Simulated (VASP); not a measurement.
A run of VASP 6.6.1 is set up as follows.

File INCAR:

```
SYSTEM = C
PREC = Accurate
ENCUT = 520
EDIFF = 1E-6
ISMEAR = 0
SIGMA = 0.05
LREAL = .False.
LASPH = .True.
NELM = 100
ALGO = Normal
ISIF = 2
LWAVE = .False.
LCHARG = .False.
GGA = PE
IVDW = 12
NBANDS = 11
```

KPOINTS

```
regular mesh
0
Gamma
  15 15 15
  0 0 0
```

Contents of POSCAR:

```
C
1.0
    1.2324809262      0.7115731945      3.3609366220
   -1.2324809262      0.7115731945      3.3609366220
    0.0000000000     -1.4231463891      3.3609366220
C
2
Direct
    0.1572532382      0.1572532382      0.1994133424
    0.8427467618      0.8427467618      0.8005866576
```

Potentials or basis: VASP PAW PBE potentials, release 64 (C).

Launch:

```console
$ cat potpaw_PBE.64/C/POTCAR > POTCAR
$ mpirun -np 1 vasp_std > vasp.out
```

(1) Estimate the pressure.

(2) Estimate the largest force.

Results:

(1) 7.2 GPa.

(2) 7.430 eV/Å.

Caveat: the cell differs from its parent crystal (atoms displaced along several vibrational modes); the stress differs along the axes, from -3 to 26 GPa; forces of over 1 eV/Å act on the atoms, so gaps and moduli don't describe the material at rest.

Timing: the PBE+D3(BJ) single point behind this (2 atoms in its input) took 1.7 min (wall time) on one MPI rank of Intel Xeon 6975P-C (Granite Rapids). The host was shared, so the time is rough.
